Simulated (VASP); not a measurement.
# Ni in VASP: notebook

Runs on Ni. Level: PBE. Tasks: single point.

Program: VASP 6.6.1. These are calculated values, not measurements. Logs are shortened: lines on timing, memory, paths and dates and some standing lists are left out, and cuts for length are marked.

## 1. The cell of the first run

The cell holds a slab with vacuum, 6 atoms: a = 2.489 Å, b = 2.489 Å, c = 24.801 Å, α = 90.00°, β = 90.00°, γ = 90.00°.

## 2. Single point, PBE, collinear spin, ferromagnetic start

File INCAR:

```
SYSTEM = Ni
PREC = Accurate
ENCUT = 520
EDIFF = 1E-7
ISMEAR = -1
SIGMA = 0.1
LREAL = .FALSE.
LASPH = .TRUE.
NELM = 150
ALGO = Normal
ISIF = 2
LWAVE = .FALSE.
LCHARG = .FALSE.
ISPIN = 2
MAGMOM = 1 1 1 1 1 1
LORBIT = 11
LMAXMIX = 4
LDIPOL = .TRUE.
IDIPOL = 3
DIPOL = 0.5 0.5 0.500
GGA = PE
NBANDS = 43
KPAR = 4
```

File KPOINTS:

```
regular mesh
0
G
  16 16 1
  0 0 0
```

File POSCAR:

```
Ni
1.0
    2.4893883482      0.0000000000      0.0000000000
    0.0000000000      2.4893883482      0.0000000000
    0.0000000000      0.0000000000     24.8013000000
Ni
6
Direct
    0.2500000000      0.2500000000      0.3245899499
    0.7500000000      0.7500000000      0.3929725994
    0.2500000000      0.2500000000      0.4645091106
    0.7500000000      0.7500000000      0.5354911249
    0.2500000000      0.2500000000      0.6070273491
    0.7500000000      0.7500000000      0.6754098660
```

Potentials or basis: VASP PAW PBE potentials, release 64 (Ni).

Started as:

```bash
cat potpaw_PBE.64/Ni/POTCAR > POTCAR
mpirun -np 4 vasp_std > vasp.out
```

OUTCAR:

```text
SYSTEM = Ni
   PREC = Accurate
   ENCUT = 520
   EDIFF = 1E-7
   ISMEAR = -1
   LREAL = .FALSE.
   LASPH = .TRUE.
   NELM = 150
   ISIF = 2
   ISPIN = 2
   LORBIT = 11
   GGA = PE

 ion  position               nearest neighbor table
   1  0.250  0.250  0.325-   2 2.44   2 2.44   2 2.44   2 2.44
   2  0.750  0.750  0.393-   1 2.44   1 2.44   1 2.44   1 2.44   3 2.50   3 2.50   3 2.50   3 2.50

   3  0.250  0.250  0.465-   4 2.49   4 2.49   4 2.49   4 2.49   2 2.50   2 2.50   2 2.50   2 2.50

   4  0.750  0.750  0.535-   3 2.49   3 2.49   3 2.49   3 2.49   5 2.50   5 2.50   5 2.50   5 2.50

   5  0.250  0.250  0.607-   6 2.44   6 2.44   6 2.44   6 2.44   4 2.50   4 2.50   4 2.50   4 2.50

   6  0.750  0.750  0.675-   5 2.44   5 2.44   5 2.44   5 2.44

  LATTYP: Found a simple tetragonal cell.
 ALAT       =     2.4893883482
 C/A-ratio  =     9.9628087429

  Lattice vectors:

 A1 = (   2.4893883482,   0.0000000000,   0.0000000000)
 A2 = (   0.0000000000,   2.4893883482,   0.0000000000)
 A3 = (   0.0000000000,   0.0000000000,  24.8013000000)

Analysis of symmetry for initial positions (statically):
=====================================================================
 Subroutine PRICEL returns:
 Original cell was already a primitive cell.

 Routine SETGRP: Setting up the symmetry group for a
 simple tetragonal supercell.

 Subroutine GETGRP returns: Found 16 space group operations
 (whereof  4 operations were pure point group operations)
 out of a pool of 16 trial point group operations.

The static configuration has the point symmetry C_2h.
 The point group associated with its full space group is D_4h.

Analysis of symmetry for dynamics (positions and initial velocities):
=====================================================================
 Subroutine PRICEL returns:
 Original cell was already a primitive cell.

 Routine SETGRP: Setting up the symmetry group for a
 simple tetragonal supercell.

 Subroutine GETGRP returns: Found 16 space group operations
 (whereof  4 operations were pure point group operations)
 out of a pool of 16 trial point group operations.

The dynamic configuration has the point symmetry C_2h.
 The point group associated with its full space group is D_4h.

Analysis of structural, dynamic, and magnetic symmetry:
=====================================================================
 Subroutine PRICEL returns:
 Original cell was already a primitive cell.

 Routine SETGRP: Setting up the symmetry group for a
 simple tetragonal supercell.

 Subroutine GETGRP returns: Found 16 space group operations
 (whereof  4 operations were pure point group operations)
 out of a pool of 16 trial point group operations.

The overall configuration has the point symmetry C_2h.
 The point group associated with its full space group is D_4h.

 Subroutine INISYM returns: Found 16 space group operations
 (whereof  4 operations are pure point group operations),
 and found     1 'primitive' translations

----------------------------------------------------------------------------------------

                                     Primitive cell

  volume of cell :     153.6950

  direct lattice vectors                    reciprocal lattice vectors
     2.489388348  0.000000000  0.000000000     0.401705102  0.000000000  0.000000000
     0.000000000  2.489388348  0.000000000     0.000000000  0.401705102  0.000000000
     0.000000000  0.000000000 24.801300000     0.000000000  0.000000000  0.040320467

  length of vectors
     2.489388348  2.489388348 24.801300000     0.401705102  0.401705102  0.040320467

  position of ions in fractional coordinates (direct lattice)
     0.250000000  0.250000000  0.324589950
     0.750000000  0.750000000  0.392972599
     0.250000000  0.250000000  0.464509111
     0.750000000  0.750000000  0.535491125
     0.250000000  0.250000000  0.607027349
     0.750000000  0.750000000  0.675409866

  ion indices of the primitive-cell ions
   primitive index   ion index
                 1           1
                 2           2
                 3           3
                 4           4
                 5           5
                 6           6

----------------------------------------------------------------------------------------
[... 58 lines left out ...]
   NGX,Y,Z   is equivalent  to a cutoff of  13.36, 13.36, 12.87 a.u.
   NGXF,Y,Z  is equivalent  to a cutoff of  26.71, 26.71, 25.74 a.u.
 SYSTEM =  Ni
   PREC   = accura    normal or accurate (medium, high low for compatibility)
   ISTART =      0    job   : 0-new  1-cont  2-samecut
   ICHARG =      2    charge: 1-file 2-atom 10-const
   ISPIN  =      2    spin polarized calculation?
   LNONCOLLINEAR =      F non collinear calculations
   LSORBIT =      F    spin-orbit coupling
   LASPH  =      T    aspherical Exc in radial PAW
   ENCUT  =  520.0 eV  38.22 Ry    6.18 a.u.   4.63  4.63 46.11*2*pi/ulx,y,z
   NELM   =    150;   NELMIN=  2; NELMDL= -5     # of ELM steps
   EDIFF  = 0.1E-06   stopping-criterion for ELM
   LREAL  =      F    real-space projection
   EDIFFG = 0.1E-05   stopping-criterion for IOM
   NSW    =      0    number of steps for IOM
   IBRION =     -1    ionic relax: 0-MD 1-quasi-New 2-CG
   NFREE  =      0    steps in history (QN), initial steepest desc. (CG)
   ISIF   =      2    stress and relaxation
   ISYM   =      2    0-nonsym 1-usesym 2-fastsym
   POTIM  = 0.5000    time-step for ionic-motion
   TEBEG  =    0.0;   TEEND  =   0.0 temperature during run
   PSTRESS=    0.0 pullay stress
   NELECT =      60.0000    total number of electrons
   NUPDOWN=      -1.0000    fix difference up-down
   EMIN   =  10.00;   EMAX   =-10.00  energy-range for DOS
   EFERMI =   0.00;   METHOD = LEGACY
   ISMEAR =    -1;   SIGMA  =   0.10  broadening in eV -4-tet -1-fermi 0-gaus
   EFERMI_NEDOS =   21; number of points for ismear=-14 and -15
   IALGO  =     38    algorithm
   IMIX   =      4    mixing-type and parameters
     AMIX     =   0.40;   BMIX     =  1.00
     AMIX_MAG =   1.60;   BMIX_MAG =  1.00
  volume/ion in A,a.u.               =      25.62       172.86
  Fermi-wavevector in a.u.,A,eV,Ry     =   1.196480  2.261019 19.477606  1.431564
  Thomas-Fermi vector in A             =   2.332419
   LORBIT       =     11    0 simple, 1 ext, 2 COOP (PROOUT), +10 PAW based schemes
   GGA     = PE    functional components
   LHFCALC =     F    Hartree Fock is set to
   AEXX    =    0.0000 exact exchange contribution
   IVDW    =     0    specifies the selected vdW correction
   LEPSILON=     F    determine dielectric tensor
   LRPA    =     F    only Hartree local field effects (RPA)
 spin polarized calculation
  energy-cutoff  :      520.00
  volume of cell :      153.70
 maximum number of plane-waves:      4221
 NGX is ok and might be reduce to    20

 dipolmoment           0.000000      0.000000      0.000000 electrons x Angstroem

 number of electron      59.9999954 magnetization       3.8900805

 dipolmoment           0.000000      0.000000     -0.000000 electrons x Angstroem

 Free energy of the ion-electron system (eV)
  ---------------------------------------------------
  ext. energy  EPLUGINS =         0.00000000
  ---------------------------------------------------
  free energy    TOTEN  =       -31.28400968 eV

  energy without entropy =      -30.94488911  energy(sigma->0) =      -31.11444940

 E-fermi :   1.2299     XC(G=0):  -6.4188

 val. band max:        1.2273121643   @ k =   0.1875   0.0000   0.0000
 cond. band min:       1.2322687846   @ k =   0.3125   0.1875   0.0000
 fundamental gap:      0.0049566203
 Fermi energy:         1.2299026523

 spin component 1

 k-point     1 :       0.0000    0.0000    0.0000
  band No.  band energies     occupation
      1      -7.4620      1.00000
      2      -6.6256      1.00000
      3      -5.2891      1.00000
      4      -3.8984      1.00000
      5      -3.3091      1.00000
      6      -3.2918      1.00000
[... 1069 lines left out ...]
     41       9.9234      0.00000
     42       9.9234      0.00000

 [... further k-points ...]

 spin component 2

 k-point     1 :       0.0000    0.0000    0.0000
  band No.  band energies     occupation
      1      -7.4928      1.00000
      2      -6.6502      1.00000
      3      -5.2960      1.00000
      4      -3.8219      1.00000
      5      -3.0454      1.00000
      6      -2.9824      1.00000
[... 1069 lines left out ...]
     41      10.0739      0.00000
     42      10.0739      0.00000

 [... further k-points ...]

 [bands above 42 left out]

------------------------ aborting loop because EDIFF is reached ----------------------------------------

 vacuum level on the upper side and lower side of the slab       (xc-potential included)        -0.009        -0.009

  FORCE on cell =-STRESS in cart. coord.  units (eV):
  Direction    XX          YY          ZZ          XY          YZ          ZX
  --------------------------------------------------------------------------------------
  -------------------------------------------------------------------------------------
  Total       -1.4725665     -1.4725665     -0.0092623     -0.0000000      0.0000000      0.0000000
  in kB      -15.3506139    -15.3506139     -0.0965538     -0.0000000      0.0000000      0.0000000
  external PRESSURE =     -10.2659272 kB  Pullay stress =       0.0000000 kB

 VOLUME and BASIS-vectors are now :
 -----------------------------------------------------------------------------
  energy-cutoff  :      520.00
  volume of cell :      153.70
      direct lattice vectors                 reciprocal lattice vectors
     2.489388348  0.000000000  0.000000000     0.401705102  0.000000000  0.000000000
     0.000000000  2.489388348  0.000000000     0.000000000  0.401705102  0.000000000
     0.000000000  0.000000000 24.801300000     0.000000000  0.000000000  0.040320467

 POSITION                                       TOTAL-FORCE (eV/Angst)
 -----------------------------------------------------------------------------------
      0.62235      0.62235      8.05025        -0.000000     -0.000000     -0.004340
      1.86704      1.86704      9.74623        -0.000000     -0.000000      0.008065
      0.62235      0.62235     11.52043        -0.000000      0.000000     -0.000998
      1.86704      1.86704     13.28088         0.000000      0.000000      0.000998
      0.62235      0.62235     15.05507        -0.000000     -0.000000     -0.008065
      1.86704      1.86704     16.75104        -0.000000      0.000000      0.004340
 -----------------------------------------------------------------------------------
    total drift:                               -0.000000      0.000000     -0.000189

  FREE ENERGIE OF THE ION-ELECTRON SYSTEM (eV)
  ---------------------------------------------------
  free  energy   TOTEN  =       -31.2840096766 eV

  energy  without entropy=      -30.9448891135  energy(sigma->0) =      -31.11444940

 vacuum level on the upper side and lower side of the slab         6.076         6.078

 total charge

# of ion       s       p       d       tot
------------------------------------------
    1        0.479   0.351   8.324   9.154
    2        0.499   0.507   8.316   9.322
    3        0.495   0.492   8.314   9.300
    4        0.495   0.492   8.314   9.300
    5        0.499   0.507   8.316   9.322
    6        0.479   0.351   8.324   9.154
--------------------------------------------------
tot          2.945   2.700  49.908  55.553

 magnetization (x)

# of ion       s       p       d       tot
------------------------------------------
    1       -0.003  -0.018   0.744   0.724
    2       -0.007  -0.024   0.671   0.640
    3       -0.007  -0.024   0.652   0.621
    4       -0.007  -0.024   0.652   0.621
    5       -0.007  -0.024   0.671   0.640
    6       -0.003  -0.018   0.744   0.724
--------------------------------------------------
tot         -0.032  -0.132   4.135   3.971
```

Wall time 5.7 min (4 MPI ranks of Intel Xeon Platinum 8488C (Sapphire Rapids), shared host); peak memory 0.59 GiB.

What came out:

* Free energy: -31.2840 eV
* Largest force: 0.008 eV/Å
* Net moment: 3.89 μB per cell
* Site moments: Ni +0.72, +0.64, +0.62 (each value once) μB
* Valence electrons inside the program's atomic spheres: Ni 9.15, 9.32, 9.30 (each value once)

Forces in eV/Å, atoms in the order of the input:
```
Ni   0.000  0.000 -0.004
Ni   0.000  0.000  0.008
Ni   0.000  0.000 -0.001
Ni   0.000  0.000  0.001
Ni   0.000  0.000 -0.008
Ni   0.000  0.000  0.004
```

## 3. Single point, PBE, collinear spin, ferromagnetic start

File INCAR:

```
PREC     = Accurate       # precision mode
ENCUT    = 520            # plane-wave cutoff, eV
EDIFF    = 1E-6           # SCF threshold, eV
ISMEAR   = -1             # smearing method
SIGMA    = 0.1            # smearing width, eV
LREAL    = F              # projectors in reciprocal space
LASPH    = T              # aspherical terms in the spheres
NELM     = 150            # most SCF steps
ALGO     = Normal         # electronic algorithm
ISIF     = 2              # what is computed and relaxed
LWAVE    = F              # write WAVECAR
LCHARG   = F              # write CHGCAR
ISPIN    = 2              # spin polarisation
MAGMOM   = 1 1 1 1 1 1    # initial moments
LORBIT   = 11             # projections on sites
LMAXMIX  = 4              # l up to which the mixer works
LDIPOL   = T            
IDIPOL   = 3            
DIPOL    = 0.5 0.5 0.500
GGA      = PE             # functional
NBANDS   = 43             # bands
KPAR     = 4
```

File KPOINTS:

```
regular mesh
0
Gamma
  16 16 1
```

POSCAR is that of step 2.

Potentials or basis: VASP PAW PBE potentials, release 64 (Ni).

Started as:

```bash
cat potpaw_PBE.64/Ni/POTCAR > POTCAR
mpirun -np 4 vasp_std > vasp.out
```

OUTCAR:

```text
PREC = Accurate
   ENCUT = 520
   EDIFF = 1E-6
   ISMEAR = -1
   LREAL = F
   LASPH = T
   NELM = 150
   ISIF = 2
   ISPIN = 2
   LORBIT = 11
   GGA = PE

 ion  position               nearest neighbor table
   1  0.250  0.250  0.325-   2 2.44   2 2.44   2 2.44   2 2.44
   2  0.750  0.750  0.393-   1 2.44   1 2.44   1 2.44   1 2.44   3 2.50   3 2.50   3 2.50   3 2.50

   3  0.250  0.250  0.465-   4 2.49   4 2.49   4 2.49   4 2.49   2 2.50   2 2.50   2 2.50   2 2.50

   4  0.750  0.750  0.535-   3 2.49   3 2.49   3 2.49   3 2.49   5 2.50   5 2.50   5 2.50   5 2.50

   5  0.250  0.250  0.607-   6 2.44   6 2.44   6 2.44   6 2.44   4 2.50   4 2.50   4 2.50   4 2.50

   6  0.750  0.750  0.675-   5 2.44   5 2.44   5 2.44   5 2.44

  LATTYP: Found a simple tetragonal cell.
 ALAT       =     2.4893883482
 C/A-ratio  =     9.9628087429

  Lattice vectors:

 A1 = (   2.4893883482,   0.0000000000,   0.0000000000)
 A2 = (   0.0000000000,   2.4893883482,   0.0000000000)
 A3 = (   0.0000000000,   0.0000000000,  24.8013000000)

Analysis of symmetry for initial positions (statically):
=====================================================================
[... 2387 lines left out ...]
  in kB      -15.3328204    -15.3328204     -0.0761364      0.0000000     -0.0000000      0.0000000
  external PRESSURE =     -10.2472591 kB  Pullay stress =       0.0000000 kB

 VOLUME and BASIS-vectors are now :
 -----------------------------------------------------------------------------
  energy-cutoff  :      520.00
  volume of cell :      153.70
      direct lattice vectors                 reciprocal lattice vectors
     2.489388348  0.000000000  0.000000000     0.401705102  0.000000000  0.000000000
     0.000000000  2.489388348  0.000000000     0.000000000  0.401705102  0.000000000
     0.000000000  0.000000000 24.801300000     0.000000000  0.000000000  0.040320467

 POSITION                                       TOTAL-FORCE (eV/Angst)
 -----------------------------------------------------------------------------------
      0.62235      0.62235      8.05025         0.000000      0.000000     -0.004380
      1.86704      1.86704      9.74623         0.000000     -0.000000      0.008079
      0.62235      0.62235     11.52043        -0.000000     -0.000000     -0.000970
      1.86704      1.86704     13.28088         0.000000     -0.000000      0.000970
      0.62235      0.62235     15.05507         0.000000      0.000000     -0.008079
      1.86704      1.86704     16.75104        -0.000000     -0.000000      0.004380
 -----------------------------------------------------------------------------------
    total drift:                               -0.000000      0.000000     -0.000189

  FREE ENERGIE OF THE ION-ELECTRON SYSTEM (eV)
  ---------------------------------------------------
  free  energy   TOTEN  =       -31.2840090638 eV

  energy  without entropy=      -30.9448890685  energy(sigma->0) =      -31.11444907

 vacuum level on the upper side and lower side of the slab         6.110         6.110

 total charge

# of ion       s       p       d       tot
------------------------------------------
    1        0.479   0.351   8.324   9.154
    2        0.499   0.507   8.316   9.322
    3        0.495   0.492   8.314   9.300
    4        0.495   0.492   8.314   9.300
    5        0.499   0.507   8.316   9.322
    6        0.479   0.351   8.324   9.154
--------------------------------------------------
tot          2.945   2.700  49.908  55.553

 magnetization (x)

# of ion       s       p       d       tot
------------------------------------------
    1       -0.003  -0.018   0.744   0.724
    2       -0.007  -0.024   0.671   0.640
    3       -0.007  -0.024   0.652   0.621
    4       -0.007  -0.024   0.652   0.621
    5       -0.007  -0.024   0.671   0.640
    6       -0.003  -0.018   0.744   0.724
--------------------------------------------------
tot         -0.032  -0.132   4.135   3.971
```

Wall time 5.1 min (4 MPI ranks of Intel Xeon Platinum 8488C (Sapphire Rapids), shared host); peak memory 0.58 GiB.

Results:

```yaml
Free_energy: -31.2840 eV
Largest_force: 0.008 eV/Å
Net_moment: 3.89 μB per cell
Site_moments: Ni +0.72, +0.64, +0.62 (each value once) μB
Valence_electrons_inside_the_program's_atomic_spheres: Ni 9.15, 9.32, 9.30 (each value once)
```

Forces on the atoms (eV/Å):
```
Ni   0.000  0.000 -0.004
Ni   0.000  0.000  0.008
Ni   0.000  0.000 -0.001
Ni   0.000  0.000  0.001
Ni   0.000  0.000 -0.008
Ni   0.000  0.000  0.004
```

Levels at points of the mesh, in eV from the Fermi level:
Spin up:
| k point | band 30 | band 31 | band 32 | band 33 | band 34 | band 35 |
| --- | --- | --- | --- | --- | --- | --- |
| (0.00, 0.00, 0.00) | -0.72 | -0.72 | -0.60 | -0.55 | -0.50 | -0.50 |
| (0.50, 0.00, 0.00) | -0.60 | 0.32 | 0.32 | 0.86 | 0.86 | 1.01 |
| (0.50, 0.50, 0.00) | -0.23 | 3.06 | 3.06 | 4.48 | 4.48 | 6.40 |
Spin down:
| k point | band 26 | band 27 | band 28 | band 29 | band 30 | band 31 |
| --- | --- | --- | --- | --- | --- | --- |
| (0.00, 0.00, 0.00) | -0.31 | -0.31 | -0.29 | -0.06 | 0.14 | 0.14 |
| (0.50, 0.00, 0.00) | -0.32 | 0.03 | 0.03 | 0.19 | 0.19 | 0.60 |
| (0.50, 0.50, 0.00) | 0.32 | 0.41 | 0.41 | 0.63 | 0.63 | 3.10 |
